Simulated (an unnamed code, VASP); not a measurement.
**Ga2GeSe2: VASP beside the unnamed code**

```
CELL_PARAMETERS angstrom
3.91454 0.00000 0.00000
-1.95727 3.39009 0.00000
0.00000 0.00000 21.18404
ATOMIC_POSITIONS crystal
Ga 0.66667 0.33333 0.76638
Ga 0.66667 0.33333 0.64946
Ga 0.33333 0.66667 0.23362
Ga 0.33333 0.66667 0.35054
Ge 0.33333 0.66667 0.01813
Ge 0.66667 0.33333 0.98187
Se 0.00000 0.00000 0.59706
Se 0.00000 0.00000 0.81928
Se 0.00000 0.00000 0.18072
Se 0.00000 0.00000 0.40294
```

Alike in both runs: functional PBE; k mesh 4 × 4 × 1; occupations gaussian, width 0.15 eV; no spin polarisation.

The unnamed code relaxed the structure, and its values are those at the end. VASP's run is a single point on that final structure, the one shown.

|  | VASP | unnamed code |
| --- | --- | --- |
| version | VASP 6.6.1 | unnamed code |
| potentials or method | VASP PAW PBE potentials, release 64 (Ga_d, Ge_d, Se) | scalar-relativistic, plane waves, PAW |
| plane-wave cutoff (eV) | 520 | 420 |
| valence electrons in the cell | 104 | 144 |

|  | VASP | unnamed code | unnamed code less VASP |
| --- | --- | --- | --- |
| gap on the k mesh at the Fermi level (eV) | 0.15 | 0.16 | +0.003 |
| least direct gap on the mesh (eV) | 0.15 | 0.16 | +0.003 |
| pressure (GPa) | 0.2 | 0.1 | -0.08 |
| rms of the force components (eV/Å) | 0.035 | 0.026 | -0.0087 |

VASP's potentials hold 104 valence electrons a cell and the unnamed code's 144, so a difference there can come from the potentials and not from the codes.

The k mesh is coarse, so the values compare programs but aren't converged.

Cost of the runs:

- unnamed code: 144 s of wall time on 1 thread of an AMD EPYC (Zen 3), started by `dft run input.yaml --threads 1 --pin off --max-ram 2560MiB --backend cpu --events-out ev --progress --plain --runs-dir out`.

Each run was timed once on a host shared with other jobs, which can slow it. The unnamed code's time covers its whole relaxation, of 7 steps. The unnamed code was a development build.
